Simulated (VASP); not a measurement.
# WC (P-6m2) in VASP: further runs

WC is run at these levels: LDA, revPBE+D3(BJ); tasks: relaxation of shape and atoms at fixed volume, single point.

Program: VASP 6.6.1. These are calculated values, not measurements. Logs are shortened: lines on timing, memory, paths and dates and some standing lists are left out, and cuts for length are marked.

**1. The cell of the first run**

Symmetry: P-6m2, No. 187, hexagonal system. The conventional cell has a = 2.883 Å, b = 2.883 Å, c = 2.815 Å, α = 90.00°, β = 90.00°, γ = 120.00°. W (site symmetry -6m2) has 6 C at 2.18 Å and 8 W at 2.81 to 2.88 Å within 2.9 Å. Within 2.9 Å of C (site symmetry -6m2) lie 6 W at 2.18 Å and 8 C at 2.81 to 2.88 Å.

**2. Relaxation of shape and atoms at fixed volume, LDA (10.13 Å³/atom)**

The input, INCAR:

```
SYSTEM = WC
ALGO = Normal
EDIFF = 1E-7
EDIFFG = -0.04
ENCUT = 600
GGA = CA
GGA_COMPAT = .False.
IBRION = 2
ISIF = 4
ISMEAR = 0
LASPH = .True.
LCHARG = .False.
LREAL = .False.
LWAVE = .False.
NELM = 120
NELMIN = 4
NSW = 60
PREC = Accurate
SIGMA = 0.05
```

The input, KPOINTS:

```
k-points
0
Gamma
  10 10 8
  0 0 0
```

The input, POSCAR:

```
WC
1.0
    2.8825605288      0.0000000000      0.0000000000
   -1.4412802644      2.4963706459      0.0000000000
    0.0000000000      0.0000000000      2.8147525397
W C
1 1
Direct
    0.0000000000      0.0000000000      0.0000000000
    0.6666666667      0.3333333333      0.5000000000
```

Potentials or basis: VASP PAW LDA potentials, release 64 (W_sv, C).

Launch:

```sh
cat potpaw_LDA.64/W_sv/POTCAR potpaw_LDA.64/C/POTCAR > POTCAR
mpirun -np 1 vasp_std > vasp.out
```

OUTCAR:

```text
SYSTEM = WC
   EDIFF = 1E-7
   EDIFFG = -0.04
   ENCUT = 600
   GGA = CA
   IBRION = 2
   ISIF = 4
   ISMEAR = 0
   LASPH = .True.
   LREAL = .False.
   NELM = 120
   NELMIN = 4
   NSW = 60
   PREC = Accurate

 ion  position               nearest neighbor table
   1  0.000  0.000  0.000-   2 2.18   2 2.18   2 2.18   2 2.18   2 2.18   2 2.18
   2  0.667  0.333  0.500-   1 2.18   1 2.18   1 2.18   1 2.18   1 2.18   1 2.18

  LATTYP: Found a hexagonal cell.
 ALAT       =     2.8825605288
 C/A-ratio  =     0.9764764735

  Lattice vectors:

 A1 = (   2.8825605288,   0.0000000000,   0.0000000000)
 A2 = (  -1.4412802644,   2.4963706459,   0.0000000000)
 A3 = (   0.0000000000,   0.0000000000,   2.8147525397)

Analysis of symmetry for initial positions (statically):
=====================================================================
 Subroutine PRICEL returns:
 Original cell was already a primitive cell.

 Routine SETGRP: Setting up the symmetry group for a
 hexagonal supercell.

 Subroutine GETGRP returns: Found 12 space group operations
 (whereof 12 operations were pure point group operations)
 out of a pool of 24 trial point group operations.

The static configuration has the point symmetry D_3h.

Analysis of symmetry for dynamics (positions and initial velocities):
=====================================================================
 Subroutine PRICEL returns:
 Original cell was already a primitive cell.

 Routine SETGRP: Setting up the symmetry group for a
 hexagonal supercell.

 Subroutine GETGRP returns: Found 12 space group operations
 (whereof 12 operations were pure point group operations)
 out of a pool of 24 trial point group operations.

The dynamic configuration has the point symmetry D_3h.

 Subroutine INISYM returns: Found 12 space group operations
 (whereof 12 operations are pure point group operations),
 and found     1 'primitive' translations

----------------------------------------------------------------------------------------

                                     Primitive cell

  volume of cell :      20.2548

  direct lattice vectors                    reciprocal lattice vectors
     2.882560529  0.000000000  0.000000000     0.346913791  0.200290770  0.000000000
    -1.441280264  2.496370646  0.000000000     0.000000000  0.400581541  0.000000000
     0.000000000  0.000000000  2.814752540     0.000000000  0.000000000  0.355271018

  length of vectors
     2.882560529  2.882560529  2.814752540     0.400581541  0.400581541  0.355271018

  position of ions in fractional coordinates (direct lattice)
     0.000000000  0.000000000  0.000000000
     0.666666667  0.333333333  0.500000000

  ion indices of the primitive-cell ions
   primitive index   ion index
                 1           1
                 2           2

----------------------------------------------------------------------------------------

 KPOINTS: k-points

Automatic generation of k-mesh.
 Grid dimensions read from file:
 generate k-points for:   10   10    8

 Generating k-lattice:

  Cartesian coordinates                     Fractional coordinates (reciprocal lattice)
     0.034691379  0.020029077  0.000000000     0.100000000  0.000000000  0.000000000
     0.000000000  0.040058154  0.000000000     0.000000000  0.100000000  0.000000000
     0.000000000  0.000000000  0.044408877     0.000000000  0.000000000  0.125000000

  Length of vectors
     0.040058154  0.040058154  0.044408877

  Shift w.r.t. Gamma in fractional coordinates (k-lattice)
     0.000000000  0.000000000  0.000000000

 Subroutine IBZKPT returns following result:
 ===========================================

 Found     70 irreducible k-points:

 Following reciprocal coordinates:
            Coordinates               Weight
  0.000000  0.000000  0.000000      1.000000
  0.100000  0.000000  0.000000      6.000000
  0.200000  0.000000  0.000000      6.000000
  0.300000  0.000000  0.000000      6.000000
  0.400000  0.000000  0.000000      6.000000
  0.500000  0.000000  0.000000      3.000000
[... 16 lines left out ...]
  0.300000  0.100000  0.125000     24.000000
  0.400000  0.100000  0.125000     24.000000
 [... further k-points ...]
   k-points           NKPTS =     70   k-points in BZ     NKDIM =     70   number of bands    NBANDS=     13
   number of dos      NEDOS =    301   number of ions     NIONS =      2
   total plane-waves  NPLWV =  13824
   dimension x,y,z NGX =    24 NGY =   24 NGZ =   24
   dimension x,y,z NGXF=    48 NGYF=   48 NGZF=   48
   ions per type =               1   1
   NGX,Y,Z   is equivalent  to a cutoff of  13.84, 13.84, 14.17 a.u.
   NGXF,Y,Z  is equivalent  to a cutoff of  27.68, 27.68, 28.35 a.u.
 SYSTEM =  WC
   PREC   = accura    normal or accurate (medium, high low for compatibility)
   ISTART =      0    job   : 0-new  1-cont  2-samecut
   ICHARG =      2    charge: 1-file 2-atom 10-const
   ISPIN  =      1    spin polarized calculation?
   LNONCOLLINEAR =      F non collinear calculations
   LSORBIT =      F    spin-orbit coupling
   LASPH  =      T    aspherical Exc in radial PAW
   ENCUT  =  600.0 eV  44.10 Ry    6.64 a.u.   5.76  5.76  5.62*2*pi/ulx,y,z
   NELM   =    120;   NELMIN=  4; NELMDL= -5     # of ELM steps
   EDIFF  = 0.1E-06   stopping-criterion for ELM
   LREAL  =      F    real-space projection
   EDIFFG = -.4E-01   stopping-criterion for IOM
   NSW    =     60    number of steps for IOM
   IBRION =      2    ionic relax: 0-MD 1-quasi-New 2-CG
   NFREE  =      1    steps in history (QN), initial steepest desc. (CG)
   ISIF   =      4    stress and relaxation
   ISYM   =      2    0-nonsym 1-usesym 2-fastsym
   POTIM  = 0.5000    time-step for ionic-motion
   TEBEG  =    0.0;   TEEND  =   0.0 temperature during run
   PSTRESS=    0.0 pullay stress
   NELECT =      18.0000    total number of electrons
   NUPDOWN=      -1.0000    fix difference up-down
   EMIN   =  10.00;   EMAX   =-10.00  energy-range for DOS
   EFERMI =   0.00;   METHOD = LEGACY
   ISMEAR =     0;   SIGMA  =   0.05  broadening in eV -4-tet -1-fermi 0-gaus
   EFERMI_NEDOS =   21; number of points for ismear=-14 and -15
   IALGO  =     38    algorithm
   IMIX   =      4    mixing-type and parameters
     AMIX     =   0.40;   BMIX     =  1.00
     AMIX_MAG =   1.60;   BMIX_MAG =  1.00
  volume/ion in A,a.u.               =      10.13        68.34
  Fermi-wavevector in a.u.,A,eV,Ry     =   1.573946  2.974326 33.705784  2.477305
  Thomas-Fermi vector in A             =   2.675154
   LORBIT       =      0    0 simple, 1 ext, 2 COOP (PROOUT), +10 PAW based schemes
   GGA     = CA    functional components
   LHFCALC =     F    Hartree Fock is set to
   AEXX    =    0.0000 exact exchange contribution
   IVDW    =     0    specifies the selected vdW correction
   LEPSILON=     F    determine dielectric tensor
   LRPA    =     F    only Hartree local field effects (RPA)
 conjugate gradient relaxation of ions
 non-spin polarized calculation
 Gauss-broadening in eV      SIGMA  =   0.05
  energy-cutoff  :      600.00
  volume of cell :       20.25
 maximum number of plane-waves:       690
 NGX is ok and might be reduce to    24

--------------------------------------- Ionic step        1  -------------------------------------------

 number of electron      18.0000000 magnetization

 Free energy of the ion-electron system (eV)
  ---------------------------------------------------
  ext. energy  EPLUGINS =         0.00000000
  ---------------------------------------------------
  free energy    TOTEN  =       -24.70509262 eV

  energy without entropy =      -24.70482459  energy(sigma->0) =      -24.70495861

------------------------ aborting loop because EDIFF is reached ----------------------------------------

  FORCE on cell =-STRESS in cart. coord.  units (eV):
  Direction    XX          YY          ZZ          XY          YZ          ZX
  --------------------------------------------------------------------------------------
  -------------------------------------------------------------------------------------
  Total        0.3938085      0.3938085      0.1782737      0.0000000     -0.0000000      0.0000000
  in kB       31.1507062     31.1507062     14.1016576      0.0000000     -0.0000000      0.0000000
  external PRESSURE =      25.4676900 kB  Pullay stress =       0.0000000 kB
[... 57 lines left out ...]
  energy  without entropy=      -24.7047899522  energy(sigma->0) =      -24.70487057

--------------------------------------- Ionic step        3  -------------------------------------------

 number of electron      18.0000000 magnetization

 Free energy of the ion-electron system (eV)
  ---------------------------------------------------
  ext. energy  EPLUGINS =         0.00000000
  ---------------------------------------------------
  free energy    TOTEN  =       -24.70525099 eV

  energy without entropy =      -24.70503946  energy(sigma->0) =      -24.70514523

 E-fermi :  11.3842     XC(G=0): -14.1115

 val. band max:       11.3565047260   @ k =   0.4000   0.2000   0.0000
 cond. band min:      11.4429478347   @ k =   0.5000   0.0000   0.3750
 fundamental gap:      0.0864431086
 Fermi energy:        11.3842075501

 k-point     1 :       0.0000    0.0000    0.0000
  band No.  band energies     occupation
      1     -62.1489      2.00000
      2     -26.3934      2.00000
      3     -26.2778      2.00000
      4     -26.2778      2.00000
      5      -3.1252      2.00000
      6       6.8784      2.00000
      7       7.8892      2.00000
      8       7.8892      2.00000
      9      11.4772      0.00856
     10      14.6377      0.00000
     11      14.6377      0.00000
     12      17.0838      0.00000
     13      17.0838      0.00000
[... 353 lines left out ...]
 k-point    24 :       0.4000    0.1000    0.1250
  band No.  band energies     occupation
      1     -62.0750      2.00000
      2     -27.1130      2.00000
      3     -26.5252      2.00000
      4     -26.3860      2.00000
      5       0.4351      2.00000
      6       4.3508      2.00000
      7       6.9874      2.00000
      8       8.6284      2.00000
      9       9.9165      2.00000
     10      14.1795      0.00000
     11      15.5347      0.00000
     12      16.5041      0.00000
     13      18.4662      0.00000

 [... further k-points ...]

------------------------ aborting loop because EDIFF is reached ----------------------------------------

  FORCE on cell =-STRESS in cart. coord.  units (eV):
  Direction    XX          YY          ZZ          XY          YZ          ZX
  --------------------------------------------------------------------------------------
  -------------------------------------------------------------------------------------
  Total        0.3352908      0.3352908      0.3338167      0.0000000      0.0000000      0.0000000
  in kB       26.5218878     26.5218878     26.4052919      0.0000000      0.0000000      0.0000000
  external PRESSURE =      26.4830225 kB  Pullay stress =       0.0000000 kB
[... 17 lines left out ...]
  FREE ENERGIE OF THE ION-ELECTRON SYSTEM (eV)
  ---------------------------------------------------
  free  energy   TOTEN  =       -24.7052509942 eV

  energy  without entropy=      -24.7050394637  energy(sigma->0) =      -24.70514523

 reached required accuracy - stopping structural energy minimisation
```

Wall time 17 s (1 thread of Intel Xeon 8481C, shared host); peak memory 0.15 GiB.

What came out:

```
Free energy               : -24.7053 eV
Energy gained by relaxing : 0.1 meV/atom
Ionic steps               : 3
Pressure after relaxing   : 2.6 GPa
Band gap on the k mesh    : zero (bands 9 and 10 overlap by 1.24 eV)
```

The path:
```csv
step,energy change (eV),largest force (eV/Å),pressure (GPa),volume (Å³)
1,0.0000,0.0000,2.55,20.25
2,0.0001,0.0000,2.79,20.25
3,-0.0002,0.0000,2.65,20.25
```

Final structure:
```
CELL_PARAMETERS angstrom
2.88467 0.00000 0.00000
-1.44234 2.49820 0.00000
0.00000 0.00000 2.81063
ATOMIC_POSITIONS crystal
W 0.00000 0.00000 0.00000
C 0.66667 0.33333 0.50000
```

Caveat: spin-orbit coupling is left out, which moves the levels of the heavy elements.

**3. Single point, revPBE+D3(BJ) (10.14 Å³/atom)**

The input, INCAR:

```
ALGO = Normal
EDIFF = 1E-6
ENCUT = 600
GGA = RE
GGA_COMPAT = False
ISIF = 2
ISMEAR = 0
IVDW = 12
LASPH = True
LCHARG = True
LELF = True
LREAL = False
LVHAR = True
LWAVE = False
NBANDS = 16
NELM = 120
PREC = Accurate
SIGMA = 0.05
```

The input, KPOINTS:

```
k-points
0
Gamma
  10 10 8
```

The input, POSCAR:

```
WC
1.0
    2.8830982390      0.0000000000      0.0000000000
   -1.4415491195      2.4968363166      0.0000000000
    0.0000000000      0.0000000000      2.8164772997
W C
1 1
Direct
    0.0000000000      0.0000000000      0.0000000000
    0.6666666667      0.3333333333      0.5000000000
```

Potentials or basis: VASP PAW PBE potentials, release 64 (W_sv, C).

Launch:

```sh
cat potpaw_PBE.64/W_sv/POTCAR potpaw_PBE.64/C/POTCAR > POTCAR
mpirun -np 1 vasp_std > vasp.out
```

It took 14 s on 1 thread of Intel Xeon 8481C, shared host; peak memory 0.17 GiB.

It converged, with:

```yaml
Free_energy: -23.3095 eV
Pressure: 5.4 GPa
Band_gap_on_the_k_mesh: zero (bands 9 and 10 overlap by 1.26 eV)
Dispersion_energy_per_atom: -0.884 eV
```

Stress tensor (GPa, compression positive):
```
5.29 0.00 0.00
0.00 5.29 0.00
0.00 0.00 5.58
```

Levels at points of the mesh, in eV from the Fermi level:
| k point | band 7 | band 8 | band 9 | band 10 | band 11 | band 12 |
| --- | --- | --- | --- | --- | --- | --- |
| (0.00, 0.00, 0.00) | -3.44 | -3.44 | 0.07 | 3.34 | 3.34 | 5.75 |
| (0.50, 0.00, 0.00) | -3.75 | -3.70 | -0.49 | 2.41 | 4.68 | 5.05 |
| (0.00, 0.00, 0.50) | -2.08 | -2.08 | -0.62 | -0.62 | 3.74 | 4.58 |
| (0.50, 0.00, 0.50) | -4.45 | -4.28 | 0.31 | 4.59 | 5.47 | 6.83 |

Caveat: the cell stands under pressure; the PAW data sets were made with another functional, which shifts forces and pressure a little; spin-orbit coupling is left out, which moves the levels of the heavy elements.

[end of part 1 of 2]

The gap in the log of VASP goes by the Fermi energy; the results here count the filled bands.